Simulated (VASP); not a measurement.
Here is a VASP 6.6.1 calculation.

The input INCAR:

```
PREC = Accurate
ENCUT = 500
EDIFF = 1E-6
ISMEAR = 0
SIGMA = 0.05
LREAL = F
LASPH = T
NELM = 200
ALGO = Normal
ISIF = 2
LWAVE = F
LCHARG = T
GGA = PE
LELF = T
LVHAR = T
NBANDS = 12
GGA_COMPAT = F
LMAXMIX = 6
```

The input KPOINTS:

```
Automatic mesh
0
Gamma
  14 14 14
```

Contents of POSCAR:

```
La
1.0
    0.0000000000      2.6525364347      2.6525364347
    2.6525364347      0.0000000000      2.6525364347
    2.6525364347      2.6525364347      0.0000000000
La
1
Direct
    0.0000000000      0.0000000000      0.0000000000
```

Potentials or basis: VASP PAW PBE potentials, release 64 (La).

Run with:

```sh
$ cat potpaw_PBE.64/La/POTCAR > POTCAR
$ mpirun -np 1 vasp_std > vasp.out
```

Q: What does it give for the pressure?

A: -0.2 GPa.

Q: Predict the band gap on the k mesh.

A: Zero (an odd number of electrons rules out a gap without spin polarisation).

Caveat: spin-orbit coupling is left out, which moves the levels of the heavy elements.

Run time: the PBE single point behind this took 66 s on one MPI rank of AMD EPYC 7R13 (Zen 3). The host was shared with other jobs.
